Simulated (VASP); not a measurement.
# TaSiO4 (F-43m) in VASP: notebook, part 2 of 2

VASP 6.6.1. Earlier steps stand in the parts before.

## Step 5: Relaxation of cell and atoms, PBE

Input file INCAR:

```
SYSTEM = TaSiO4
ALGO = Normal
EDIFF = 1E-6
EDIFFG = -0.01
ENCUT = 600
GGA = PE
IBRION = 2
ISIF = 3
ISMEAR = 0
LASPH = .TRUE.
LCHARG = .FALSE.
LREAL = .FALSE.
LWAVE = .FALSE.
NELM = 100
NSW = 100
PREC = Accurate
SIGMA = 0.1
```

Input file KPOINTS:

```
k-points
0
G
  10 10 10
  0 0 0
```

Input file POSCAR:

```
TaSiO4
1.0
    0.0000000000      3.1088989894      3.1088989894
    3.1088989894      0.0000000000      3.1088989894
    3.1088989894      3.1088989894      0.0000000000
Ta Si O
1 1 4
Direct
    0.2500000000      0.2500000000      0.2500000000
    0.0000000000      0.0000000000      0.0000000000
    0.1289240359      0.6236919880      0.6236919880
    0.6236919880      0.6236919880      0.6236919880
    0.6236919880      0.1289240359      0.6236919880
    0.6236919880      0.6236919880      0.1289240359
```

Potentials or basis: VASP PAW PBE potentials, release 64 (Ta_pv, Si, O).

Launch:

```sh
$ cat potpaw_PBE.64/Ta_pv/POTCAR potpaw_PBE.64/Si/POTCAR potpaw_PBE.64/O/POTCAR > POTCAR
$ mpirun -np 1 vasp_std > vasp.out
```

OUTCAR:

```text
SYSTEM = TaSiO4
   EDIFF = 1E-6
   EDIFFG = -0.01
   ENCUT = 600
   GGA = PE
   IBRION = 2
   ISIF = 3
   ISMEAR = 0
   LASPH = .TRUE.
   LREAL = .FALSE.
   NELM = 100
   NSW = 100
   PREC = Accurate

 ion  position               nearest neighbor table
   1  0.250  0.250  0.250-   3 2.58   5 2.58   6 2.58   4 2.58   4 2.58   4 2.58   3 2.58   3 2.58
                             6 2.58   5 2.58   5 2.58   6 2.58   2 2.69   2 2.69   2 2.69   2 2.69
   2  0.000  0.000  0.000-   1 2.69   1 2.69   1 2.69   1 2.69
   3  0.129  0.624  0.624-   1 2.58   1 2.58   1 2.58
   4  0.624  0.624  0.624-   1 2.58   1 2.58   1 2.58
   5  0.624  0.129  0.624-   1 2.58   1 2.58   1 2.58
   6  0.624  0.624  0.129-   1 2.58   1 2.58   1 2.58

  LATTYP: Found a face centered cubic cell.
 ALAT       =     6.2177979788

  Lattice vectors:

 A1 = (   0.0000000000,   3.1088989894,   3.1088989894)
 A2 = (   3.1088989894,   0.0000000000,   3.1088989894)
 A3 = (   3.1088989894,   3.1088989894,   0.0000000000)

Analysis of symmetry for initial positions (statically):
=====================================================================
 Subroutine PRICEL returns:
 Original cell was already a primitive cell.

 Routine SETGRP: Setting up the symmetry group for a
 face centered cubic supercell.

 Subroutine GETGRP returns: Found 24 space group operations
 (whereof 24 operations were pure point group operations)
 out of a pool of 48 trial point group operations.

The static configuration has the point symmetry T_d .

Analysis of symmetry for dynamics (positions and initial velocities):
=====================================================================
 Subroutine PRICEL returns:
 Original cell was already a primitive cell.

 Routine SETGRP: Setting up the symmetry group for a
[... 191 lines left out ...]
      2.33981      2.33981      3.87799         0.009645      0.009645     -0.009645
 -----------------------------------------------------------------------------------
    total drift:                                0.000001      0.000001      0.000001

  FREE ENERGIE OF THE ION-ELECTRON SYSTEM (eV)
  ---------------------------------------------------
  free  energy   TOTEN  =       -32.8051872370 eV

  energy  without entropy=      -32.7760350233  energy(sigma->0) =      -32.79061113

--------------------------------------- Ionic step        2  -------------------------------------------

 number of electron      39.0000000 magnetization

 Free energy of the ion-electron system (eV)
  ---------------------------------------------------
  ext. energy  EPLUGINS =         0.00000000
  ---------------------------------------------------
  free energy    TOTEN  =       -32.80522323 eV

  energy without entropy =      -32.77620434  energy(sigma->0) =      -32.79071378

 E-fermi :   6.5070     XC(G=0): -12.3235

 val. band max:        6.4965446810   @ k =  -0.4000   0.5000   0.1000
 cond. band min:       6.5117501836   @ k =  -0.4000   0.2000   0.1000
 fundamental gap:      0.0152055025
 Fermi energy:         6.5069686497

 k-point     1 :       0.0000    0.0000    0.0000
  band No.  band energies     occupation
      1     -29.2724      2.00000
      2     -29.2724      2.00000
      3     -29.2724      2.00000
      4     -14.4756      2.00000
      5     -10.4592      2.00000
      6     -10.4592      2.00000
[... 613 lines left out ...]
     22       6.8926      0.00000
     23       7.1956      0.00000

 [... further k-points ...]

------------------------ aborting loop because EDIFF is reached ----------------------------------------

  FORCE on cell =-STRESS in cart. coord.  units (eV):
  Direction    XX          YY          ZZ          XY          YZ          ZX
  --------------------------------------------------------------------------------------
  -------------------------------------------------------------------------------------
  Total        0.0488461      0.0488461      0.0488461      0.0000000     -0.0000000     -0.0000000
  in kB        1.3044925      1.3044925      1.3044925      0.0000000     -0.0000000     -0.0000000
  external PRESSURE =       1.3044925 kB  Pullay stress =       0.0000000 kB

 VOLUME and BASIS-vectors are now :
 -----------------------------------------------------------------------------
  energy-cutoff  :      600.00
  volume of cell :       59.99
      direct lattice vectors                 reciprocal lattice vectors
    -0.000000000  3.107107452  3.107107452    -0.160921374  0.160921374  0.160921374
     3.107107452  0.000000000  3.107107452     0.160921374 -0.160921374  0.160921374
     3.107107452  3.107107452  0.000000000     0.160921374  0.160921374 -0.160921374

 POSITION                                       TOTAL-FORCE (eV/Angst)
 -----------------------------------------------------------------------------------
      1.55355      1.55355      1.55355         0.000000     -0.000000     -0.000000
      3.10711      0.00000      3.10711         0.000000     -0.000000     -0.000000
      3.87529      2.33892      2.33892         0.002204     -0.002204     -0.002204
      3.87529      3.87529      3.87529         0.002204      0.002204      0.002204
      2.33892      3.87529      2.33892        -0.002204      0.002204     -0.002204
      2.33892      2.33892      3.87529        -0.002204     -0.002204      0.002204
 -----------------------------------------------------------------------------------
    total drift:                                0.000001      0.000001      0.000001

  FREE ENERGIE OF THE ION-ELECTRON SYSTEM (eV)
  ---------------------------------------------------
  free  energy   TOTEN  =       -32.8052232301 eV

  energy  without entropy=      -32.7762043397  energy(sigma->0) =      -32.79071378

 reached required accuracy - stopping structural energy minimisation
```

OSZICAR:

```text
N       E                     dE             d eps       ncg     rms          rms(c)
DAV:   1     0.312545098228E+03    0.31255E+03   -0.23531E+04  2162   0.185E+03
DAV:   2    -0.156187194602E+02   -0.32816E+03   -0.32234E+03  2513   0.435E+02
[... 25 lines left out ...]
       N       E                     dE             d eps       ncg     rms          rms(c)
DAV:   1    -0.328058863679E+02   -0.69956E-03   -0.31960E-02  2162   0.156E+00    0.221E-01
DAV:   2    -0.328059561518E+02   -0.69784E-04   -0.96766E-03  2828   0.434E-01    0.207E-01
DAV:   3    -0.328052874250E+02    0.66873E-03   -0.53402E-03  3121   0.270E-01    0.686E-02
DAV:   4    -0.328052240081E+02    0.63417E-04   -0.25680E-04  2330   0.101E-01    0.137E-02
DAV:   5    -0.328052228269E+02    0.11812E-05   -0.23067E-05  2868   0.267E-02    0.444E-03
DAV:   6    -0.328052232301E+02   -0.40319E-06   -0.12666E-06  1382   0.723E-03
   2 F= -.32805223E+02 E0= -.32790714E+02  d E =-.359931E-04
```

CONTCAR:

```text
TaSiO4
   1.00000000000000
    -0.0000000000000000    3.1071074520719693    3.1071074520719693
     3.1071074520719693    0.0000000000000000    3.1071074520719693
     3.1071074520719693    3.1071074520719693    0.0000000000000000
  Ta              Si              O
     1     1     4
Direct
     0.2500000000000000    0.2500000000000000    0.2500000000000000
     0.0000000000000000    1.0000000000000000    0.0000000000000000
     0.1291485451755972    0.6236171515747979    0.6236171515747979
     0.6236171515747979    0.6236171515747979    0.6236171515747979
     0.6236171515747979    0.1291485451755972    0.6236171515747979
     0.6236171515747979    0.6236171515747979    0.1291485451755972

  0.00000000E+00  0.00000000E+00  0.00000000E+00
  0.00000000E+00  0.00000000E+00  0.00000000E+00
  0.00000000E+00  0.00000000E+00  0.00000000E+00
  0.00000000E+00  0.00000000E+00  0.00000000E+00
  0.00000000E+00  0.00000000E+00  0.00000000E+00
  0.00000000E+00  0.00000000E+00  0.00000000E+00
```

Run time: 2.6 min. Hardware: 1 thread of Intel Xeon Platinum 8488C (Sapphire Rapids), shared host; peak memory 0.26 GiB.

Results:

```
Free energy                           : -32.8052 eV
Relaxed volume                        : 10.00 Å³/atom
Relaxed cell                          : a = 4.394 Å, b = 4.394 Å, c = 4.394 Å, α = 60.00°, β = 60.00°, γ = 60.00°
Space group after relaxing (to 0.1 Å) : F-43m (No. 216)
Energy gained by relaxing             : 0.0 meV/atom
Ionic steps                           : 2
Pressure after relaxing               : 0.1 GPa
Largest force after relaxing          : 0.004 eV/Å
Band gap on the k mesh                : zero (an odd number of electrons rules out a gap without spin polarisation)
```

Forces on the atoms (eV/Å):
```
Ta   0.000  0.000  0.000
Si   0.000  0.000  0.000
O    0.002 -0.002 -0.002
O    0.002  0.002  0.002
O   -0.002  0.002 -0.002
O   -0.002 -0.002  0.002
```

Final structure:
```
Ta Si O
1.0
     0.00000    3.10711    3.10711
     3.10711    0.00000    3.10711
     3.10711    3.10711    0.00000
Ta Si O
1 1 4
Direct
  0.25000 0.25000 0.25000
  0.00000 0.00000 0.00000
  0.12915 0.62362 0.62362
  0.62362 0.62362 0.62362
  0.62362 0.12915 0.62362
  0.62362 0.62362 0.12915
```

Caveat: spin-orbit coupling is left out, which moves the levels of the heavy elements; an odd number of electrons without spin polarisation forces a metal; a magnetic or distorted state may lie lower.

## Step 6: Summary

| task | spin | cell | k mesh | smearing | gap on the mesh (eV) | pressure (GPa) | moment (μB) | largest force (eV/Å) |
| --- | --- | --- | --- | --- | --- | --- | --- | --- |
| single point | collinear | a = 4.397 Å, angles 60.0°, 6 atoms, atomic positions A | 6 × 6 × 6 | gaussian 0.1 eV | none | -0.2 | 0.00 | - |
| single point | collinear | a = 4.478 Å, angles 60.0°, 6 atoms, atomic positions B | 6 × 6 × 6 | gaussian 0.1 eV | none | -9.1 | 0.00 | 0.53 |
| single point | off | a = 4.397, b = 4.397, c = 7.615 Å, angles 73.2, 73.2, 60.0°, 12 atoms, atomic positions C | 6 × 6 × 6 | gaussian 0.2 eV | none | 0.0 | - | 0.01 |
| relaxation of cell and atoms | off | relaxed from a = 4.397 Å, angles 60.0°, 6 atoms, atomic positions A | 10 × 10 × 10 | gaussian 0.1 eV | none | 0.1 | - | - |

Alike in all rows: level PBE; potentials or basis VASP PAW PBE potentials, release 64 (Ta_pv, Si, O); cutoff (eV) 600.

Caveats: spin-orbit coupling is left out, which moves the levels of the heavy elements; the cell stands under tension (at least some runs); an odd number of electrons without spin polarisation forces a metal (at least some runs); a magnetic or distorted state may lie lower (at least some runs).

Absolute energies hang on the potentials; compare differences alone.
